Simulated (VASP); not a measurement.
# AlGa3N4 (I-42m) in VASP: a series of runs

The runs below take AlGa3N4 through single point, with PBE, r2SCAN.

Program: VASP 6.6.1. These are calculated values, not measurements. Logs are shortened: lines on timing, memory, paths and dates and some standing lists are left out, and cuts for length are marked.

## (1) The cell of the first run

Symmetry: I-42m, No. 121, tetragonal system. Conventional cell: a = 4.512 Å, b = 4.512 Å, c = 9.020 Å, α = 90.00°, β = 90.00°, γ = 90.00°. Within 2.5 Å of Al (site symmetry -42m) lie 4 N at 1.90 Å. Within 2.5 Å of N (site symmetry m) lie 1 Al at 1.90 Å and 3 Ga at 1.97 Å. Ga (site symmetry -4) has 4 N at 1.97 Å within 2.6 Å. Within 2.6 Å of Ga (site symmetry -42m) lie 4 N at 1.97 Å.

## (2) Single point, PBE

INCAR

```
SYSTEM = AlGa3N4
PREC = Accurate ; ENCUT = 520
EDIFF = 1E-6 ; ISMEAR = -1
SIGMA = 0.02 ; LREAL = .FALSE.
LASPH = .TRUE. ; NELM = 60
ALGO = Normal ; ISIF = 2
LWAVE = .FALSE. ; LCHARG = .FALSE.
GGA = PE ; NBANDS = 41
```

KPOINTS

```
Automatic mesh
0
G
  8 8 8
  0 0 0
```

POSCAR

```
AlGa3N4
1.0
   -2.2559146080      2.2559146080      4.5100138695
    2.2559146080     -2.2559146080      4.5100138695
    2.2559146080      2.2559146080     -4.5100138695
Al N Ga
1 4 3
Direct
    0.0000000000      0.0000000000      0.0000000000
    0.3655351693      0.3655351693      0.4867887447
    0.1212535753      0.6344648307      0.0000000000
    0.8787464247      0.8787464247      0.5132112553
    0.6344648307      0.1212535753      0.0000000000
    0.7500000000      0.2500000000      0.5000000000
    0.5000000000      0.5000000000      0.0000000000
    0.2500000000      0.7500000000      0.5000000000
```

Potentials or basis: VASP PAW PBE potentials, release 64 (Al, N, Ga_d).

Started as:

```
$ cat potpaw_PBE.64/Al/POTCAR potpaw_PBE.64/N/POTCAR potpaw_PBE.64/Ga_d/POTCAR > POTCAR
$ mpirun -np 1 vasp_std > vasp.out
```

OUTCAR:

```text
SYSTEM = AlGa3N4
   PREC = Accurate
   ENCUT = 520
   EDIFF = 1E-6
   ISMEAR = -1
   LREAL = .FALSE.
   LASPH = .TRUE.
   NELM = 60
   ISIF = 2
   GGA = PE

 ion  position               nearest neighbor table
   1  0.000  0.000  0.000-   2 1.90   3 1.90   5 1.90   4 1.90
   2  0.366  0.366  0.487-   1 1.90   6 1.97   8 1.97   7 1.97
   3  0.121  0.634  0.000-   1 1.90   8 1.97   6 1.97   7 1.97
   4  0.879  0.879  0.513-   1 1.90   6 1.97   8 1.97   7 1.97
   5  0.634  0.121  0.000-   1 1.90   6 1.97   8 1.97   7 1.97
   6  0.750  0.250  0.500-   4 1.97   5 1.97   3 1.97   2 1.97
   7  0.500  0.500  0.000-   2 1.97   4 1.97   5 1.97   3 1.97
   8  0.250  0.750  0.500-   4 1.97   3 1.97   5 1.97   2 1.97

  LATTYP: Found a body centered tetragonal cell.
 ALAT       =     4.5118292160
 C/A-ratio  =     1.9991952947

  Lattice vectors:

 A1 = (  -2.2559146080,   2.2559146080,   4.5100138695)
 A2 = (   2.2559146080,  -2.2559146080,   4.5100138695)
 A3 = (   2.2559146080,   2.2559146080,  -4.5100138695)

Analysis of symmetry for initial positions (statically):
=====================================================================
 Subroutine PRICEL returns:
 Original cell was already a primitive cell.

 Routine SETGRP: Setting up the symmetry group for a
 body centered tetragonal supercell.

 Subroutine GETGRP returns: Found  8 space group operations
 (whereof  8 operations were pure point group operations)
 out of a pool of 16 trial point group operations.

The static configuration has the point symmetry D_2d.

Analysis of symmetry for dynamics (positions and initial velocities):
=====================================================================
 Subroutine PRICEL returns:
 Original cell was already a primitive cell.

 Routine SETGRP: Setting up the symmetry group for a
 body centered tetragonal supercell.

 Subroutine GETGRP returns: Found  8 space group operations
 (whereof  8 operations were pure point group operations)
 out of a pool of 16 trial point group operations.

The dynamic configuration has the point symmetry D_2d.

 Subroutine INISYM returns: Found  8 space group operations
 (whereof  8 operations are pure point group operations),
 and found     1 'primitive' translations

----------------------------------------------------------------------------------------

                                     Primitive cell

  volume of cell :      91.8086

  direct lattice vectors                    reciprocal lattice vectors
    -2.255914608  2.255914608  4.510013869     0.000000000  0.221639595  0.110864404
     2.255914608 -2.255914608  4.510013869     0.221639595  0.000000000  0.110864404
     2.255914608  2.255914608 -4.510013869     0.221639595  0.221639595  0.000000000

  length of vectors
     5.524357568  5.524357568  5.524357568     0.247820552  0.247820552  0.313445721

  position of ions in fractional coordinates (direct lattice)
     0.000000000  0.000000000  0.000000000
     0.365535169  0.365535169  0.486788745
     0.121253575  0.634464831  0.000000000
     0.878746425  0.878746425  0.513211255
     0.634464831  0.121253575  0.000000000
     0.750000000  0.250000000  0.500000000
     0.500000000  0.500000000  0.000000000
     0.250000000  0.750000000  0.500000000

  ion indices of the primitive-cell ions
   primitive index   ion index
                 1           1
                 2           2
                 3           3
                 4           4
                 5           5
                 6           6
                 7           7
                 8           8

----------------------------------------------------------------------------------------

 KPOINTS: Automatic mesh

Automatic generation of k-mesh.
 Grid dimensions read from file:
 generate k-points for:    8    8    8

 Generating k-lattice:

  Cartesian coordinates                     Fractional coordinates (reciprocal lattice)
     0.000000000  0.027704949  0.013858051     0.125000000  0.000000000 -0.000000000
     0.027704949  0.000000000  0.013858051     0.000000000  0.125000000 -0.000000000
     0.027704949  0.027704949  0.000000000     0.000000000  0.000000000  0.125000000

  Length of vectors
     0.030977569  0.030977569  0.039180715

  Shift w.r.t. Gamma in fractional coordinates (k-lattice)
     0.000000000  0.000000000  0.000000000

 Subroutine IBZKPT returns following result:
 ===========================================

 Found     59 irreducible k-points:

 Following reciprocal coordinates:
            Coordinates               Weight
  0.000000  0.000000  0.000000      1.000000
  0.125000  0.000000  0.000000      8.000000
  0.250000  0.000000  0.000000      8.000000
  0.375000 -0.000000  0.000000      8.000000
  0.500000  0.000000  0.000000      4.000000
  0.125000  0.125000  0.000000      8.000000
[... 16 lines left out ...]
  0.250000  0.125000  0.125000     16.000000
  0.375000  0.125000  0.125000      8.000000
 [... further k-points ...]
   k-points           NKPTS =     59   k-points in BZ     NKDIM =     59   number of bands    NBANDS=     41
   number of dos      NEDOS =    301   number of ions     NIONS =      8
   total plane-waves  NPLWV =  74088
   dimension x,y,z NGX =    42 NGY =   42 NGZ =   42
   dimension x,y,z NGXF=    84 NGYF=   84 NGZF=   84
   ions per type =               1   4   3
   NGX,Y,Z   is equivalent  to a cutoff of  12.64, 12.64, 12.64 a.u.
   NGXF,Y,Z  is equivalent  to a cutoff of  25.28, 25.28, 25.28 a.u.
 SYSTEM =  AlGa3N4
   PREC   = accura    normal or accurate (medium, high low for compatibility)
   ISTART =      0    job   : 0-new  1-cont  2-samecut
   ICHARG =      2    charge: 1-file 2-atom 10-const
   ISPIN  =      1    spin polarized calculation?
   LNONCOLLINEAR =      F non collinear calculations
   LSORBIT =      F    spin-orbit coupling
   LASPH  =      T    aspherical Exc in radial PAW
   ENCUT  =  520.0 eV  38.22 Ry    6.18 a.u.  10.27 10.27 10.27*2*pi/ulx,y,z
   NELM   =     60;   NELMIN=  2; NELMDL= -5     # of ELM steps
   EDIFF  = 0.1E-05   stopping-criterion for ELM
   LREAL  =      F    real-space projection
   EDIFFG = 0.1E-04   stopping-criterion for IOM
   NSW    =      0    number of steps for IOM
   IBRION =     -1    ionic relax: 0-MD 1-quasi-New 2-CG
   NFREE  =      0    steps in history (QN), initial steepest desc. (CG)
   ISIF   =      2    stress and relaxation
   ISYM   =      2    0-nonsym 1-usesym 2-fastsym
   POTIM  = 0.5000    time-step for ionic-motion
   TEBEG  =    0.0;   TEEND  =   0.0 temperature during run
   PSTRESS=    0.0 pullay stress
   NELECT =      62.0000    total number of electrons
   NUPDOWN=      -1.0000    fix difference up-down
   EMIN   =  10.00;   EMAX   =-10.00  energy-range for DOS
   EFERMI =   0.00;   METHOD = LEGACY
   ISMEAR =    -1;   SIGMA  =   0.02  broadening in eV -4-tet -1-fermi 0-gaus
   EFERMI_NEDOS =   21; number of points for ismear=-14 and -15
   IALGO  =     38    algorithm
   IMIX   =      4    mixing-type and parameters
     AMIX     =   0.40;   BMIX     =  1.00
     AMIX_MAG =   1.60;   BMIX_MAG =  1.00
  volume/ion in A,a.u.               =      11.48        77.44
  Fermi-wavevector in a.u.,A,eV,Ry     =   1.436297  2.714208 28.068136  2.062950
  Thomas-Fermi vector in A             =   2.555501
   LORBIT       =      0    0 simple, 1 ext, 2 COOP (PROOUT), +10 PAW based schemes
   GGA     = PE    functional components
   LHFCALC =     F    Hartree Fock is set to
   AEXX    =    0.0000 exact exchange contribution
   IVDW    =     0    specifies the selected vdW correction
   LEPSILON=     F    determine dielectric tensor
   LRPA    =     F    only Hartree local field effects (RPA)
 non-spin polarized calculation
  energy-cutoff  :      520.00
  volume of cell :       91.81
 maximum number of plane-waves:      2536
 NGX is ok and might be reduce to    42
   NGX = 21   NGY = 21   NGZ = 21

 number of electron      62.0000013 magnetization

 Free energy of the ion-electron system (eV)
  ---------------------------------------------------
  ext. energy  EPLUGINS =         0.00000000
  ---------------------------------------------------
  free energy    TOTEN  =       -51.30147910 eV

  energy without entropy =      -51.30147910  energy(sigma->0) =      -51.30147910

 E-fermi :   5.5364     XC(G=0): -11.3697

 val. band max:        5.1501544223   @ k =   0.0000   0.0000   0.0000
 cond. band min:       7.2869425820   @ k =   0.0000   0.0000   0.0000
 fundamental gap:      2.1367881597
 Fermi energy:         5.5364260191

 k-point     1 :       0.0000    0.0000    0.0000
  band No.  band energies     occupation
      1     -10.3282      2.00000
      2      -9.1969      2.00000
      3      -9.1969      2.00000
      4      -9.1934      2.00000
      5      -8.0355      2.00000
      6      -8.0355      2.00000
[... 33 lines left out ...]
     40      15.6246      0.00000
     41      15.6734      0.00000

 k-point     2 :       0.1250    0.0000    0.0000
  band No.  band energies     occupation
      1     -10.2540      2.00000
      2      -9.2101      2.00000
      3      -9.2026      2.00000
      4      -9.1965      2.00000
      5      -8.0369      2.00000
      6      -8.0278      2.00000
[... 33 lines left out ...]
     40      15.4756      0.00000
     41      15.8237      0.00000

 k-point     3 :       0.2500    0.0000    0.0000
  band No.  band energies     occupation
      1     -10.0509      2.00000
      2      -9.2527      2.00000
      3      -9.2145      2.00000
      4      -9.2069      2.00000
      5      -8.0315      2.00000
      6      -8.0089      2.00000
[... 875 lines left out ...]
      2      -9.3385      2.00000
      3      -9.2583      2.00000
      4      -9.2333      2.00000
      5      -8.0187      2.00000
      6      -8.0020      2.00000
[... 33 lines left out ...]
     40      15.3550      0.00000
     41      15.5216      0.00000

 k-point    24 :       0.3750    0.1250    0.1250
  band No.  band energies     occupation
      1      -9.5556      2.00000
      2      -9.3901      2.00000
      3      -9.2639      2.00000
      4      -9.2448      2.00000
      5      -8.0053      2.00000
      6      -8.0033      2.00000
[... 33 lines left out ...]
     40      15.3107      0.00000
     41      15.4150      0.00000

 [... further k-points ...]

------------------------ aborting loop because EDIFF is reached ----------------------------------------

  FORCE on cell =-STRESS in cart. coord.  units (eV):
  Direction    XX          YY          ZZ          XY          YZ          ZX
  --------------------------------------------------------------------------------------
  -------------------------------------------------------------------------------------
  Total        0.0066556      0.0066556      0.0056145      0.0000000      0.0000000      0.0000000
  in kB        0.1161480      0.1161480      0.0979811      0.0000000      0.0000000      0.0000000
  external PRESSURE =       0.1100924 kB  Pullay stress =       0.0000000 kB

 VOLUME and BASIS-vectors are now :
 -----------------------------------------------------------------------------
  energy-cutoff  :      520.00
  volume of cell :       91.81
      direct lattice vectors                 reciprocal lattice vectors
    -2.255914608  2.255914608  4.510013869     0.000000000  0.221639595  0.110864404
     2.255914608 -2.255914608  4.510013869     0.221639595  0.000000000  0.110864404
     2.255914608  2.255914608 -4.510013869     0.221639595  0.221639595  0.000000000

 POSITION                                       TOTAL-FORCE (eV/Angst)
 -----------------------------------------------------------------------------------
      0.00000      0.00000      0.00000         0.000000      0.000000     -0.000000
      1.09815      1.09815      1.10171        -0.012785     -0.012785     -0.011118
      1.15776     -1.15776      3.40830         0.012785     -0.012785      0.011118
      1.15776      1.15776      5.61173         0.012785      0.012785     -0.011118
     -1.15776      1.15776      3.40830        -0.012785      0.012785      0.011118
     -0.00000      2.25591      2.25501         0.000000      0.000000     -0.000000
      0.00000      0.00000      4.51001         0.000000      0.000000     -0.000000
      2.25591     -0.00000      2.25501         0.000000      0.000000     -0.000000
 -----------------------------------------------------------------------------------
    total drift:                               -0.000006     -0.000006      0.000002

  FREE ENERGIE OF THE ION-ELECTRON SYSTEM (eV)
  ---------------------------------------------------
  free  energy   TOTEN  =       -51.3014790963 eV

  energy  without entropy=      -51.3014790963  energy(sigma->0) =      -51.30147910
```

Run time: 9.2 min. Hardware: 1 thread of Intel Xeon Platinum 8488C (Sapphire Rapids), shared host; peak memory 0.37 GiB.

What came out:

* Free energy: -51.3015 eV
* Pressure: 0.0 GPa
* Largest force: 0.021 eV/Å
* Band gap on the k mesh: 2.14 eV

Forces in eV/Å, atoms in the order of the input:
```
Al   0.000  0.000  0.000
N   -0.013 -0.013 -0.011
N    0.013 -0.013  0.011
N    0.013  0.013 -0.011
N   -0.013  0.013  0.011
Ga   0.000  0.000  0.000
Ga   0.000  0.000  0.000
Ga   0.000  0.000  0.000
```

(Part 1 of 2 ends here.)
